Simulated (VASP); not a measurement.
# BeSnC (P4/nmm) in VASP: further runs

BeSnC is run at these levels: PBE; tasks: single point.

Everything below comes from runs of VASP 6.6.1. Logs are shortened: lines on timing, memory, paths and dates and some standing lists are left out, and cuts for length are marked.

### 1 The cell of the first run

Symmetry: P4/nmm, No. 129, tetragonal system. Conventional cell: a = 3.499 Å, b = 3.499 Å, c = 6.036 Å, α = 90.00°, β = 90.00°, γ = 90.00°. Within 3.0 Å of Be (site symmetry 4mm) lie 4 C at 2.24 Å and 5 Sn at 2.52 to 2.58 Å. Within 3.3 Å of Sn (site symmetry 4mm) lie 5 Be at 2.52 to 2.58 Å and 4 C at 2.75 Å and 4 Sn at 3.05 Å. Within 3.0 Å of C (site symmetry -4m2) lie 4 Be at 2.24 Å and 4 C at 2.47 Å and 4 Sn at 2.75 Å.

### 2 Single point, PBE

INCAR

```
  ALGO = Normal
  EDIFF = 1E-6
  ENCUT = 520
  GGA = PE
  ISIF = 2
  ISMEAR = 0
  LASPH = True
  LCHARG = False
  LREAL = False
  LWAVE = False
  NBANDS = 29
  NELM = 60
  PREC = Accurate
  SIGMA = 0.1
```

KPOINTS

```
k-points
0
Gamma
  6 6 4
```

POSCAR

```
BeSnC
1.0
    3.4987129059      0.0000000000      0.0000000000
    0.0000000000      3.4987129059      0.0000000000
    0.0000000000      0.0000000000      6.0361847963
Be Sn C
2 2 2
Direct
    0.5000000000      0.0000000000      0.2305000000
    0.0000000000      0.5000000000      0.7695000000
    0.5000000000      0.0000000000      0.6480000000
    0.0000000000      0.5000000000      0.3520000000
    0.0000000000      0.0000000000      0.0000000000
    0.5000000000      0.5000000000      0.0000000000
```

Potentials or basis: VASP PAW PBE potentials, release 64 (Be, Sn_d, C).

Launch:

```sh
> cat potpaw_PBE.64/Be/POTCAR potpaw_PBE.64/Sn_d/POTCAR potpaw_PBE.64/C/POTCAR > POTCAR
> mpirun -np 1 vasp_std > vasp.out
```

OUTCAR:

```text
EDIFF = 1E-6
   ENCUT = 520
   GGA = PE
   ISIF = 2
   ISMEAR = 0
   LASPH = True
   LREAL = False
   NELM = 60
   PREC = Accurate

 ion  position               nearest neighbor table
   1  0.500  0.000  0.230-   3 2.52   4 2.58   4 2.58   4 2.58   4 2.58
   2  0.000  0.500  0.770-   4 2.52   3 2.58   3 2.58   3 2.58   3 2.58
   3  0.500  0.000  0.648-   1 2.52   2 2.58   2 2.58   2 2.58   2 2.58   6 2.75   6 2.75   5 2.75
                             5 2.75   4 3.05   4 3.05   4 3.05   4 3.05
   4  0.000  0.500  0.352-   2 2.52   1 2.58   1 2.58   1 2.58   1 2.58   5 2.75   6 2.75   6 2.75
                             5 2.75   3 3.05   3 3.05   3 3.05   3 3.05
   5  0.000  0.000  0.000-   3 2.75   4 2.75   4 2.75   3 2.75
   6  0.500  0.500  0.000-   3 2.75   4 2.75   3 2.75   4 2.75

  LATTYP: Found a simple tetragonal cell.
 ALAT       =     3.4987129059
 C/A-ratio  =     1.7252586762

  Lattice vectors:

 A1 = (   3.4987129059,   0.0000000000,   0.0000000000)
 A2 = (   0.0000000000,   3.4987129059,   0.0000000000)
 A3 = (   0.0000000000,   0.0000000000,   6.0361847963)

Analysis of symmetry for initial positions (statically):
=====================================================================
 Subroutine PRICEL returns:
 Original cell was already a primitive cell.

 Routine SETGRP: Setting up the symmetry group for a
 simple tetragonal supercell.

 Subroutine GETGRP returns: Found 16 space group operations
 (whereof  8 operations were pure point group operations)
 out of a pool of 16 trial point group operations.

The static configuration has the point symmetry D_2d.
 The point group associated with its full space group is D_4h.

Analysis of symmetry for dynamics (positions and initial velocities):
=====================================================================
 Subroutine PRICEL returns:
 Original cell was already a primitive cell.

 Routine SETGRP: Setting up the symmetry group for a
 simple tetragonal supercell.

 Subroutine GETGRP returns: Found 16 space group operations
 (whereof  8 operations were pure point group operations)
 out of a pool of 16 trial point group operations.

The dynamic configuration has the point symmetry D_2d.
 The point group associated with its full space group is D_4h.

 Subroutine INISYM returns: Found 16 space group operations
 (whereof  8 operations are pure point group operations),
 and found     1 'primitive' translations

----------------------------------------------------------------------------------------

                                     Primitive cell

  volume of cell :      73.8889

  direct lattice vectors                    reciprocal lattice vectors
     3.498712906  0.000000000  0.000000000     0.285819393  0.000000000  0.000000000
     0.000000000  3.498712906  0.000000000     0.000000000  0.285819393  0.000000000
     0.000000000  0.000000000  6.036184796     0.000000000  0.000000000  0.165667559

  length of vectors
     3.498712906  3.498712906  6.036184796     0.285819393  0.285819393  0.165667559

  position of ions in fractional coordinates (direct lattice)
     0.500000000  0.000000000  0.230500000
     0.000000000  0.500000000  0.769500000
     0.500000000  0.000000000  0.648000000
     0.000000000  0.500000000  0.352000000
     0.000000000  0.000000000  0.000000000
     0.500000000  0.500000000  0.000000000

  ion indices of the primitive-cell ions
   primitive index   ion index
                 1           1
                 2           2
                 3           3
                 4           4
                 5           5
                 6           6

----------------------------------------------------------------------------------------

 KPOINTS: k-points

Automatic generation of k-mesh.
 Grid dimensions read from file:
 generate k-points for:    6    6    4

 Generating k-lattice:

  Cartesian coordinates                     Fractional coordinates (reciprocal lattice)
     0.047636566  0.000000000  0.000000000     0.166666667  0.000000000  0.000000000
     0.000000000  0.047636566  0.000000000     0.000000000  0.166666667  0.000000000
     0.000000000  0.000000000  0.041416890     0.000000000  0.000000000  0.250000000

  Length of vectors
     0.047636566  0.047636566  0.041416890

  Shift w.r.t. Gamma in fractional coordinates (k-lattice)
     0.000000000  0.000000000  0.000000000

 Subroutine IBZKPT returns following result:
 ===========================================

 Found     30 irreducible k-points:

 Following reciprocal coordinates:
            Coordinates               Weight
  0.000000  0.000000  0.000000      1.000000
  0.166667  0.000000  0.000000      4.000000
  0.333333  0.000000  0.000000      4.000000
  0.500000  0.000000  0.000000      2.000000
  0.166667  0.166667  0.000000      4.000000
  0.333333  0.166667  0.000000      8.000000
[... 16 lines left out ...]
  0.333333  0.000000  0.500000      4.000000
  0.500000  0.000000  0.500000      2.000000
 [... further k-points ...]
   k-points           NKPTS =     30   k-points in BZ     NKDIM =     30   number of bands    NBANDS=     29
   number of dos      NEDOS =    301   number of ions     NIONS =      6
   total plane-waves  NPLWV =  37632
   dimension x,y,z NGX =    28 NGY =   28 NGZ =   48
   dimension x,y,z NGXF=    56 NGYF=   56 NGZF=   96
   ions per type =               2   2   2
   NGX,Y,Z   is equivalent  to a cutoff of  13.30, 13.30, 13.22 a.u.
   NGXF,Y,Z  is equivalent  to a cutoff of  26.61, 26.61, 26.44 a.u.
 SYSTEM =  unknown system
   PREC   = accura    normal or accurate (medium, high low for compatibility)
   ISTART =      0    job   : 0-new  1-cont  2-samecut
   ICHARG =      2    charge: 1-file 2-atom 10-const
   ISPIN  =      1    spin polarized calculation?
   LNONCOLLINEAR =      F non collinear calculations
   LSORBIT =      F    spin-orbit coupling
   LASPH  =      T    aspherical Exc in radial PAW
   ENCUT  =  520.0 eV  38.22 Ry    6.18 a.u.   6.51  6.51 11.22*2*pi/ulx,y,z
   NELM   =     60;   NELMIN=  2; NELMDL= -5     # of ELM steps
   EDIFF  = 0.1E-05   stopping-criterion for ELM
   LREAL  =      F    real-space projection
   EDIFFG = 0.1E-04   stopping-criterion for IOM
   NSW    =      0    number of steps for IOM
   IBRION =     -1    ionic relax: 0-MD 1-quasi-New 2-CG
   NFREE  =      0    steps in history (QN), initial steepest desc. (CG)
   ISIF   =      2    stress and relaxation
   ISYM   =      2    0-nonsym 1-usesym 2-fastsym
   POTIM  = 0.5000    time-step for ionic-motion
   TEBEG  =    0.0;   TEEND  =   0.0 temperature during run
   PSTRESS=    0.0 pullay stress
   NELECT =      40.0000    total number of electrons
   NUPDOWN=      -1.0000    fix difference up-down
   EMIN   =  10.00;   EMAX   =-10.00  energy-range for DOS
   EFERMI =   0.00;   METHOD = LEGACY
   ISMEAR =     0;   SIGMA  =   0.10  broadening in eV -4-tet -1-fermi 0-gaus
   EFERMI_NEDOS =   21; number of points for ismear=-14 and -15
   IALGO  =     38    algorithm
   IMIX   =      4    mixing-type and parameters
     AMIX     =   0.40;   BMIX     =  1.00
     AMIX_MAG =   1.60;   BMIX_MAG =  1.00
  volume/ion in A,a.u.               =      12.31        83.10
  Fermi-wavevector in a.u.,A,eV,Ry     =   1.334244  2.521355 24.221171  1.780206
  Thomas-Fermi vector in A             =   2.463040
   LORBIT       =      0    0 simple, 1 ext, 2 COOP (PROOUT), +10 PAW based schemes
   GGA     = PE    functional components
   LHFCALC =     F    Hartree Fock is set to
   AEXX    =    0.0000 exact exchange contribution
   IVDW    =     0    specifies the selected vdW correction
   LEPSILON=     F    determine dielectric tensor
   LRPA    =     F    only Hartree local field effects (RPA)
 non-spin polarized calculation
 Gauss-broadening in eV      SIGMA  =   0.10
  energy-cutoff  :      520.00
  volume of cell :       73.89
 maximum number of plane-waves:      2022
 NGX is ok and might be reduce to    28

 number of electron      40.0000006 magnetization

 Free energy of the ion-electron system (eV)
  ---------------------------------------------------
  ext. energy  EPLUGINS =         0.00000000
  ---------------------------------------------------
  free energy    TOTEN  =       -24.10157755 eV

  energy without entropy =      -24.08872865  energy(sigma->0) =      -24.09515310

 E-fermi :   9.5909     XC(G=0): -11.5356

 val. band max:        9.5274710091   @ k =   0.1667   0.1667   0.0000
 cond. band min:       9.5912638243   @ k =   0.1667   0.1667   0.2500
 fundamental gap:      0.0637928152
 Fermi energy:         9.5908789504

 k-point     1 :       0.0000    0.0000    0.0000
  band No.  band energies     occupation
      1     -12.3813      2.00000
      2     -12.3731      2.00000
      3     -12.3080      2.00000
      4     -12.3056      2.00000
      5     -12.3056      2.00000
      6     -12.2126      2.00000
[... 21 lines left out ...]
     28      14.2497      0.00000
     29      15.9166      0.00000

 k-point     2 :       0.1667    0.0000    0.0000
  band No.  band energies     occupation
      1     -12.3738      2.00000
      2     -12.3392      2.00000
      3     -12.3281      2.00000
      4     -12.3163      2.00000
      5     -12.2924      2.00000
      6     -12.2196      2.00000
[... 21 lines left out ...]
     28      16.0751      0.00000
     29      16.8110      0.00000

 k-point     3 :       0.3333    0.0000    0.0000
  band No.  band energies     occupation
      1     -12.3605      2.00000
      2     -12.3594      2.00000
      3     -12.3439      2.00000
      4     -12.2707      2.00000
      5     -12.2698      2.00000
      6     -12.2362      2.00000
[... 21 lines left out ...]
     28      16.2708      0.00000
     29      16.5341      0.00000

 k-point     4 :       0.5000    0.0000    0.0000
  band No.  band energies     occupation
      1     -12.3660      2.00000
      2     -12.3660      2.00000
      3     -12.3262      2.00000
      4     -12.3262      2.00000
      5     -12.2161      2.00000
      6     -12.2161      2.00000
[... 597 lines left out ...]
     28      16.5254      0.00000
     29      17.7002      0.00000

 k-point    23 :       0.3333    0.0000    0.5000
  band No.  band energies     occupation
      1     -12.3606      2.00000
      2     -12.3585      2.00000
      3     -12.3443      2.00000
      4     -12.2774      2.00000
      5     -12.2683      2.00000
      6     -12.2324      2.00000
[... 21 lines left out ...]
     28      15.2867      0.00000
     29      16.3654      0.00000

 k-point    24 :       0.5000    0.0000    0.5000
  band No.  band energies     occupation
      1     -12.3673      2.00000
      2     -12.3673      2.00000
      3     -12.3242      2.00000
      4     -12.3242      2.00000
      5     -12.2225      2.00000
      6     -12.2225      2.00000
[... 21 lines left out ...]
     28      15.7917      0.00000
     29      16.3646      0.00000

 [... further k-points ...]
[... 5 lines left out ...]
  --------------------------------------------------------------------------------------
  -------------------------------------------------------------------------------------
  Total        5.1127850      5.1127850      1.5362879      0.0000000      0.0000000      0.0000000
  in kB      110.8635987    110.8635987     33.3122555      0.0000000      0.0000000      0.0000000
  external PRESSURE =      85.0131510 kB  Pullay stress =       0.0000000 kB

 VOLUME and BASIS-vectors are now :
 -----------------------------------------------------------------------------
  energy-cutoff  :      520.00
  volume of cell :       73.89
      direct lattice vectors                 reciprocal lattice vectors
     3.498712906  0.000000000  0.000000000     0.285819393  0.000000000  0.000000000
     0.000000000  3.498712906  0.000000000     0.000000000  0.285819393  0.000000000
     0.000000000  0.000000000  6.036184796     0.000000000  0.000000000  0.165667559

 POSITION                                       TOTAL-FORCE (eV/Angst)
 -----------------------------------------------------------------------------------
      1.74936      0.00000      1.39134         0.000000      0.000000     -2.985628
      0.00000      1.74936      4.64484         0.000000     -0.000000      2.985628
      1.74936      0.00000      3.91145        -0.000000      0.000000      1.166271
      0.00000      1.74936      2.12474         0.000000      0.000000     -1.166271
      0.00000      0.00000      0.00000         0.000000      0.000000      0.000000
      1.74936      1.74936      0.00000         0.000000     -0.000000      0.000000
 -----------------------------------------------------------------------------------
    total drift:                                0.000000      0.000000      0.000000

  FREE ENERGIE OF THE ION-ELECTRON SYSTEM (eV)
  ---------------------------------------------------
  free  energy   TOTEN  =       -24.1015775501 eV

  energy  without entropy=      -24.0887286531  energy(sigma->0) =      -24.09515310
```

Wall time 74 s (1 thread of Oxide Virtual Turin-like, shared host); peak memory 0.18 GiB.

Results:

* Free energy: -24.1016 eV
* Pressure: 8.5 GPa
* Largest force: 2.986 eV/Å
* Band gap on the k mesh: zero (bands 20 and 21 overlap by 2.44 eV)

Forces on the atoms (eV/Å):
```
Be   0.000  0.000 -2.986
Be   0.000  0.000  2.986
Sn   0.000  0.000  1.166
Sn   0.000  0.000 -1.166
C    0.000  0.000  0.000
C    0.000  0.000  0.000
```

Caveat: the stress differs along the axes, from 3 to 11 GPa; spin-orbit coupling is left out, which moves the levels of the heavy elements; forces of over 1 eV/Å act on the atoms, so gaps and moduli don't describe the material at rest.

### 3 Single point, PBE

This run uses another cell than the first one, of 15.31 Å³/atom.

INCAR

```
PREC     = Accurate       # precision mode
ENCUT    = 520            # plane-wave cutoff, eV
EDIFF    = 1E-7           # SCF threshold, eV
ISMEAR   = 0              # smearing method
SIGMA    = 0.1            # smearing width, eV
LREAL    = F              # projectors in reciprocal space
LASPH    = T              # aspherical terms in the spheres
NELM     = 60             # most SCF steps
ALGO     = Normal         # electronic algorithm
ISIF     = 2              # what is computed and relaxed
LWAVE    = F              # write WAVECAR
LCHARG   = T              # write CHGCAR
GGA      = PE             # functional
LELF     = T              # ELF
LVHAR    = T            
NBANDS   = 29             # bands
```

KPOINTS

```
Automatic mesh
0
Gamma
  6 6 4
```

POSCAR

```
BeSnC
1.0
    3.6485912905      0.0000000000      0.0000000000
    0.0000000000      3.6485912905      0.0000000000
    0.0000000000      0.0000000000      6.8982766581
Be Sn C
2 2 2
Direct
    0.5000000000      0.0000000000      0.0296201438
    0.0000000000      0.5000000000      0.9703798562
    0.5000000000      0.0000000000      0.6408669654
    0.0000000000      0.5000000000      0.3591330346
    0.0000000000      0.0000000000      0.0000000000
    0.5000000000      0.5000000000      0.0000000000
```

Potentials or basis: VASP PAW PBE potentials, release 64 (Be, Sn_d, C).

Launch:

```sh
> cat potpaw_PBE.64/Be/POTCAR potpaw_PBE.64/Sn_d/POTCAR potpaw_PBE.64/C/POTCAR > POTCAR
> mpirun -np 1 vasp_std > vasp.out
```

Wall time 69 s (1 thread of Oxide Virtual Turin-like, shared host); peak memory 0.2 GiB.

Results (log left out):

| Quantity | Value |
| --- | --- |
| Free energy | -27.4930 eV |
| Pressure | 0.0 GPa |
| Band gap on the k mesh | zero (bands 20 and 21 overlap by 1.58 eV) |

Levels at points of the mesh, in eV from the Fermi level:
| k point | band 17 | band 18 | band 19 | band 20 | band 21 | band 22 | band 23 | band 24 |
| --- | --- | --- | --- | --- | --- | --- | --- | --- |
| (0.00, 0.00, 0.00) | -1.44 | 0.32 | 0.32 | 0.33 | 0.69 | 1.51 | 1.51 | 3.15 |
| (0.50, 0.00, 0.00) | -3.40 | -3.40 | -1.56 | -1.56 | 1.21 | 1.21 | 3.57 | 3.57 |
| (0.50, 0.50, 0.00) | -2.90 | -2.90 | -2.25 | -2.25 | -0.43 | -0.43 | 2.68 | 2.68 |
| (0.00, 0.00, 0.50) | -4.94 | 0.32 | 0.32 | 0.66 | 1.19 | 1.19 | 2.20 | 2.75 |
| (0.50, 0.00, 0.50) | -2.49 | -2.49 | -2.18 | -2.18 | -0.91 | -0.91 | 3.85 | 3.85 |
| (0.50, 0.50, 0.50) | -3.76 | -3.76 | -0.26 | -0.26 | 0.97 | 0.97 | 1.37 | 1.37 |

Caveat: spin-orbit coupling is left out, which moves the levels of the heavy elements.

### 4 Single point, PBE

This run uses another cell than the first one, of 16.09 Å³/atom.

INCAR

```
PREC     = Accurate       # precision mode
ENCUT    = 520            # plane-wave cutoff, eV
EDIFF    = 1E-6           # SCF threshold, eV
ISMEAR   = 0              # smearing method
SIGMA    = 0.1            # smearing width, eV
LREAL    = False          # projectors in reciprocal space
LASPH    = True           # aspherical terms in the spheres
NELM     = 100            # most SCF steps
ALGO     = Normal         # electronic algorithm
ISIF     = 2              # what is computed and relaxed
LWAVE    = False          # write WAVECAR
LCHARG   = False          # write CHGCAR
GGA      = PE             # functional
NBANDS   = 29             # bands
```

KPOINTS

```
regular mesh
0
Gamma
  10 10 6
```

POSCAR

```
BeSnC
1.0
    3.6081096336      0.0000000000      0.0000000000
    0.0000000000      3.6081096336      0.0000000000
    0.0000000000      0.0000000000      7.4171133308
Be Sn C
2 2 2
Direct
    0.5000000000      0.0000000000      0.0125662581
    0.0000000000      0.5000000000      0.9874337419
    0.5000000000      0.0000000000      0.6439140752
    0.0000000000      0.5000000000      0.3560859248
    0.0000000000      0.0000000000      0.0000000000
    0.5000000000      0.5000000000      0.0000000000
```

Launch:

```sh
> cat potpaw_PBE.64/Be/POTCAR potpaw_PBE.64/Sn_d/POTCAR potpaw_PBE.64/C/POTCAR > POTCAR
> mpirun -np 1 vasp_std > vasp.out
```

Run time: 2.6 min. Hardware: 1 thread of Oxide Virtual Turin-like, shared host; peak memory 0.3 GiB.

Results (log left out):

```yaml
Free_energy: -27.4934 eV
Pressure: 0.0 GPa
Band_gap_on_the_k_mesh: zero (bands 20 and 21 overlap by 1.99 eV)
```

Levels at points of the mesh, in eV from the Fermi level:
```tsv
k point	band 16	band 17	band 18	band 19	band 20	band 21	band 22	band 23	band 24	band 25
(0.00, 0.00, 0.00)	-5.68	-2.25	-0.44	0.45	0.45	1.03	1.99	1.99	3.82	4.27
(0.50, 0.00, 0.00)	-4.02	-3.37	-3.37	-1.31	-1.31	0.60	0.60	2.82	2.82	4.37
(0.50, 0.50, 0.00)	-4.79	-2.60	-2.60	-1.88	-1.88	-0.08	-0.08	2.53	2.53	2.88
(0.00, 0.00, 0.50)	-5.68	-5.02	0.44	0.44	1.02	1.80	1.80	2.04	3.34	4.80
(0.50, 0.00, 0.50)	-3.37	-2.50	-2.50	-2.15	-2.15	-0.97	-0.97	4.16	4.16	4.33
(0.50, 0.50, 0.50)	-4.92	-3.23	-3.23	-0.25	-0.25	0.78	0.78	0.96	0.96	2.88
```

Caveat: spin-orbit coupling is left out, which moves the levels of the heavy elements.

### 5 Summary

| cell | k mesh | gap on the mesh (eV) | pressure (GPa) |
| --- | --- | --- | --- |
| a = 3.499, b = 3.499, c = 6.036 Å, 6 atoms, atomic positions A | 6 × 6 × 4 | none | 8.5 |
| a = 3.649, b = 3.649, c = 6.898 Å, 6 atoms, atomic positions B | 6 × 6 × 4 | none | 0.0 |
| a = 3.608, b = 3.608, c = 7.417 Å, 6 atoms, atomic positions C | 10 × 10 × 6 | none | 0.0 |

Alike in all rows: task single point; level PBE; potentials or basis VASP PAW PBE potentials, release 64 (Be, Sn_d, C); no spin polarisation; cutoff (eV) 520; smearing gaussian 0.1 eV.

Caveats: spin-orbit coupling is left out, which moves the levels of the heavy elements; the stress differs along the axes, from 3 to 11 GPa (at least some runs); forces of over 1 eV/Å act on the atoms, so gaps and moduli don't describe the material at rest (at least some runs).

Absolute energies hang on the potentials; compare differences alone.

The gap in the log of VASP goes by the Fermi energy; the results here count the filled bands.